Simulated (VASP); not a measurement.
# MoH4Cl (P-43m) in VASP: relaxation of cell and atoms with PBE

Aim: the relaxation of cell and atoms of MoH4Cl with PBE.

All numbers are computed with VASP 6.6.1; they aren't measurements. Logs are shortened: lines on timing, memory, paths and dates and some standing lists are left out, and cuts for length are marked.

## 1. The cell of the first run

The structure is cubic, space group P-43m (No. 215). The conventional cell has a = 4.037 Å, b = 4.037 Å, c = 4.037 Å, α = 90.00°, β = 90.00°, γ = 90.00°. Within 1.4 Å of H (site symmetry 3m) lie 1 Mo at 1.03 Å. Mo (site symmetry -43m) has 4 H at 1.03 Å within 1.4 Å. Cl (site symmetry -43m) has 16 H at 2.46 to 3.30 Å within 3.3 Å.

The cell was generated, and may not be a known phase.

## 2. Relaxation of cell and atoms, PBE, collinear spin

The input, INCAR:

```
SYSTEM = MoH4Cl
  ALGO = Normal
  EDIFF = 1E-7
  EDIFFG = -0.08
  ENCUT = 500
  GGA = PE
  GGA_COMPAT = .FALSE.
  IBRION = 2
  ISIF = 3
  ISMEAR = 0
  ISPIN = 2
  LASPH = .TRUE.
  LCHARG = .FALSE.
  LMAXMIX = 4
  LORBIT = 11
  LREAL = .FALSE.
  LWAVE = .FALSE.
  MAGMOM = 0 0 0 0 1 0
  NELM = 200
  NELMIN = 4
  NSW = 36
  PREC = Accurate
  SIGMA = 0.15
```

The input, KPOINTS:

```
k-points
0
G
  3 3 3
  0 0 0
```

The input, POSCAR:

```
MoH4Cl
1.0
    4.0371996900      0.0000000000      0.0000000000
    0.0000000000      4.0371996900      0.0000000000
    0.0000000000      0.0000000000      4.0371996900
H Mo Cl
4 1 1
Direct
    0.1480000000      0.1480000000      0.1480000000
    0.1480000000      0.8520000000      0.8520000000
    0.8520000000      0.8520000000      0.1480000000
    0.8520000000      0.1480000000      0.8520000000
    0.0000000000      0.0000000000      0.0000000000
    0.5000000000      0.5000000000      0.5000000000
```

Potentials or basis: VASP PAW PBE potentials, release 64 (H, Mo_sv, Cl).

The run is started by

```console
> cat potpaw_PBE.64/H/POTCAR potpaw_PBE.64/Mo_sv/POTCAR potpaw_PBE.64/Cl/POTCAR > POTCAR
> mpirun -np 1 vasp_std > vasp.out
```

OUTCAR:

```text
SYSTEM = MoH4Cl
   EDIFF = 1E-7
   EDIFFG = -0.08
   ENCUT = 500
   GGA = PE
   IBRION = 2
   ISIF = 3
   ISMEAR = 0
   ISPIN = 2
   LASPH = .TRUE.
   LORBIT = 11
   LREAL = .FALSE.
   NELM = 200
   NELMIN = 4
   NSW = 36
   PREC = Accurate

 ion  position               nearest neighbor table
   1  0.148  0.148  0.148-   5 1.03
   2  0.148  0.852  0.852-   5 1.03
   3  0.852  0.852  0.148-   5 1.03
   4  0.852  0.148  0.852-   5 1.03
   5  0.000  0.000  0.000-   1 1.03   2 1.03   3 1.03   4 1.03
   6  0.500  0.500  0.500-

 -----------------------------------------------------------------------------
|                                                                             |
|           W    W    AA    RRRRR   N    N  II  N    N   GGGG   !!!           |
|           W    W   A  A   R    R  NN   N  II  NN   N  G    G  !!!           |
|           W    W  A    A  R    R  N N  N  II  N N  N  G       !!!           |
|           W WW W  AAAAAA  RRRRR   N  N N  II  N  N N  G  GGG   !            |
|           WW  WW  A    A  R   R   N   NN  II  N   NN  G    G                |
|           W    W  A    A  R    R  N    N  II  N    N   GGGG   !!!           |
|                                                                             |
|     The distance between some ions is very small. Please check the          |
|     nearest-neighbor list in the OUTCAR file.                               |
|     I HOPE YOU KNOW WHAT YOU ARE DOING!                                     |
|                                                                             |
 -----------------------------------------------------------------------------

  LATTYP: Found a simple cubic cell.
 ALAT       =     4.0371996900

  Lattice vectors:

 A1 = (   4.0371996900,   0.0000000000,   0.0000000000)
 A2 = (   0.0000000000,   4.0371996900,   0.0000000000)
 A3 = (   0.0000000000,   0.0000000000,   4.0371996900)

Analysis of symmetry for initial positions (statically):
=====================================================================
 Subroutine PRICEL returns:
 Original cell was already a primitive cell.

 Routine SETGRP: Setting up the symmetry group for a
 simple cubic supercell.

 Subroutine GETGRP returns: Found 24 space group operations
 (whereof 24 operations were pure point group operations)
 out of a pool of 48 trial point group operations.

The static configuration has the point symmetry T_d .

Analysis of symmetry for dynamics (positions and initial velocities):
=====================================================================
 Subroutine PRICEL returns:
 Original cell was already a primitive cell.
[... 156 lines left out ...]
  ---------------------------------------------------
  free energy    TOTEN  =         9.65490559 eV

  energy without entropy =        9.70687315  energy(sigma->0) =        9.68088937

------------------------ aborting loop because EDIFF is reached ----------------------------------------

  FORCE on cell =-STRESS in cart. coord.  units (eV):
  Direction    XX          YY          ZZ          XY          YZ          ZX
  --------------------------------------------------------------------------------------
  -------------------------------------------------------------------------------------
  Total       53.2740839     53.2740839     53.2740839     -0.0000000     -0.0000000      0.0000000
  in kB     1297.1370945   1297.1370945   1297.1370945     -0.0000000     -0.0000000      0.0000000
  external PRESSURE =    1297.1370945 kB  Pullay stress =       0.0000000 kB
[... 27 lines left out ...]
--------------------------------------- Ionic step        2  -------------------------------------------

 number of electron      25.0000062 magnetization       7.6413556

 E-fermi :  -0.1985     XC(G=0):  -5.3742

 val. band max:       -0.2642829968   @ k =   0.0000   0.0000   0.0000
 cond. band min:      -0.1521305540   @ k =   0.3333   0.3333   0.0000
 fundamental gap:      0.1121524429
 Fermi energy:        -0.1984906789

 spin component 1

 k-point     1 :       0.0000    0.0000    0.0000
  band No.  band energies     occupation
      1     -61.5688      1.00000
      2     -35.8488      1.00000
      3     -35.8488      1.00000
      4     -35.8488      1.00000
      5     -32.4534      1.00000
      6     -20.1927      1.00000
[... 225 lines left out ...]
  FREE ENERGIE OF THE ION-ELECTRON SYSTEM (eV)
  ---------------------------------------------------
  free  energy   TOTEN  =       -13.9515325726 eV

  energy  without entropy=      -13.9067160029  energy(sigma->0) =      -13.92912429

[... ionic steps 4 to 10 ...]

--------------------------------------- Ionic step       11  -------------------------------------------

 number of electron      24.9999992 magnetization       1.0040037

------------------------ aborting loop because EDIFF is reached ----------------------------------------
[... 75 lines left out ...]
--------------------------------------- Ionic step       13  -------------------------------------------

 number of electron      24.9999998 magnetization       1.0049615

 Free energy of the ion-electron system (eV)
  ---------------------------------------------------
  ext. energy  EPLUGINS =         0.00000000
  ---------------------------------------------------
  free energy    TOTEN  =       -21.27109948 eV

  energy without entropy =      -21.22171506  energy(sigma->0) =      -21.24640727

 E-fermi :   0.3316     XC(G=0):  -8.1602

 val. band max:        0.2780290581   @ k =   0.3333   0.0000   0.0000
 cond. band min:       0.4230741632   @ k =   0.3333   0.3333   0.3333
 fundamental gap:      0.1450451051
 Fermi energy:         0.3316402292

 spin component 1

 k-point     1 :       0.0000    0.0000    0.0000
  band No.  band energies     occupation
      1     -60.4955      1.00000
      2     -34.6376      1.00000
      3     -34.6376      1.00000
      4     -34.6376      1.00000
      5     -13.1766      1.00000
      6      -3.5206      1.00000
[... 185 lines left out ...]
  FREE ENERGIE OF THE ION-ELECTRON SYSTEM (eV)
  ---------------------------------------------------
  free  energy   TOTEN  =       -21.2710994789 eV

  energy  without entropy=      -21.2217150627  energy(sigma->0) =      -21.24640727

 reached required accuracy - stopping structural energy minimisation

 total charge

# of ion       s       p       d       tot
------------------------------------------
    1        0.532   0.018   0.000   0.550
    2        0.532   0.018   0.000   0.550
    3        0.532   0.018   0.000   0.550
    4        0.532   0.018   0.000   0.550
    5        2.458   6.072   3.870  12.400
    6        1.619   3.426   0.000   5.045
--------------------------------------------------
tot          6.204   9.570   3.870  19.644

 magnetization (x)

# of ion       s       p       d       tot
------------------------------------------
    1       -0.015   0.002   0.000  -0.013
    2       -0.015   0.002   0.000  -0.013
    3       -0.015   0.002   0.000  -0.013
    4       -0.015   0.002   0.000  -0.013
    5        0.017   0.001   0.916   0.935
    6       -0.002  -0.042   0.000  -0.044
--------------------------------------------------
tot         -0.044  -0.033   0.916   0.839
```

CONTCAR:

```text
MoH4Cl
   1.00000000000000
     4.4202338302417985    0.0000000000000000   -0.0000000000000000
     0.0000000000000000    4.4202338302417985    0.0000000000000000
     0.0000000000000000   -0.0000000000000000    4.4202338302417985
  H               Mo              Cl
     4     1     1
Direct
     0.2203737593631825    0.2203737593631825    0.2203737593631825
     0.2203737593631825    0.7796262406368174    0.7796262406368174
     0.7796262406368174    0.7796262406368174    0.2203737593631825
     0.7796262406368174    0.2203737593631825    0.7796262406368174
     0.0000000000000000    0.0000000000000000    0.0000000000000000
     0.5000000000000000    0.5000000000000000    0.5000000000000000

  0.00000000E+00  0.00000000E+00  0.00000000E+00
  0.00000000E+00  0.00000000E+00  0.00000000E+00
  0.00000000E+00  0.00000000E+00  0.00000000E+00
  0.00000000E+00  0.00000000E+00  0.00000000E+00
  0.00000000E+00  0.00000000E+00  0.00000000E+00
  0.00000000E+00  0.00000000E+00  0.00000000E+00
```

Wall time 6 min (1 thread of Intel Xeon 8481C, shared host); peak memory 0.2 GiB.

Results:

- Free energy: -21.2711 eV
- Relaxed volume: 14.39 Å³/atom
- Relaxed cell: a = 4.420 Å, b = 4.420 Å, c = 4.420 Å, α = 90.00°, β = 90.00°, γ = 90.00°
- Space group after relaxing (to 0.1 Å): P-43m (No. 215)
- Pressure after relaxing: 0.2 GPa
- Largest force after relaxing: 0.042 eV/Å
- Band gap on the k mesh: zero (filled and empty bands overlap)
- Net moment: 1.00 μB per cell
- Site moments: H -0.01; Mo +0.94; Cl -0.04 μB
- Valence electrons inside the program's atomic spheres: H 0.55; Mo 12.40; Cl 5.04

Forces on the atoms (eV/Å):
```
H   -0.024 -0.024 -0.024
H   -0.024  0.024  0.024
H    0.024  0.024 -0.024
H    0.024 -0.024  0.024
Mo   0.000  0.000  0.000
Cl   0.000  0.000  0.000
```

Final structure:
```
CELL_PARAMETERS angstrom
4.42023 0.00000 0.00000
0.00000 4.42023 0.00000
0.00000 0.00000 4.42023
ATOMIC_POSITIONS crystal
H 0.22037 0.22037 0.22037
H 0.22037 0.77963 0.77963
H 0.77963 0.77963 0.22037
H 0.77963 0.22037 0.77963
Mo 0.00000 0.00000 0.00000
Cl 0.50000 0.50000 0.50000
```

Caveat: the k points lie up to 0.47 Å⁻¹ apart in the final cell, too coarse for converged energies and pressures of a metal; the volume moved by over 15 % at a fixed basis, so the end points are rough; the relaxation stopped at a loose force limit of 0.08 eV/Å, so its end isn't a converged minimum.

The gap in the log of VASP goes by the Fermi energy; the results here count the filled bands.